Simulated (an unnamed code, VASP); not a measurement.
Two plane-wave programs on Yb2CrH6

```
CELL_PARAMETERS angstrom
5.06743 0.00000 0.00000
-2.53371 4.38852 0.00000
0.00000 0.00000 3.77361
ATOMIC_POSITIONS crystal
Yb 0.33330 0.66670 0.26410
Yb 0.66670 0.33330 0.73590
Cr 0.00000 0.00000 0.00000
H 0.82210 0.17790 0.24300
H 0.82210 0.64420 0.24300
H 0.35580 0.17790 0.24300
H 0.17790 0.82210 0.75700
H 0.64420 0.82210 0.75700
H 0.17790 0.35580 0.75700
```

Alike in both runs: task single point; functional r2SCAN; k mesh 4 × 4 × 5; no spin polarisation; Hubbard terms Cr d U = 4.05 eV, Yb f U = 3.67 eV.

|  | VASP | unnamed code |
| --- | --- | --- |
| version | VASP 6.6.1 | unnamed code |
| potentials or method | VASP PAW PBE potentials, release 64 (Yb, Cr_pv, H) | PAW plane waves |
| plane-wave cutoff (eV) | 520 | 500 |
| occupations | fermi-dirac, width 0.1 eV | fermi-dirac |
| valence electrons in the cell | 66 | 68 |

The unnamed code gave:

| Item | Value |
| --- | --- |
| pressure (GPa) | 0.6 |
| traceless stress, the component that is largest in VASP (GPa) | 2.15 |
| rms of the force components (eV/Å) | 0.187 |

Problem. Estimate VASP's values.

Solution. Pressure (GPa): -0.4; traceless stress, the component that is largest in VASP (GPa): 1.96; rms of the force components (eV/Å): 0.138.

VASP's potentials were made for PBE, not for r2SCAN. The programs project onto different local orbitals, so the same U acts differently, and such runs can settle in different states. Atom by atom the forces differ by 0.069 eV/Å (rms over components). VASP's potentials hold 66 valence electrons a cell and the unnamed code's 68, so a difference there can come from the potentials and not from the codes. The unnamed code's warnings: structure snapped to symmetry.

Spin-orbit coupling is off throughout.
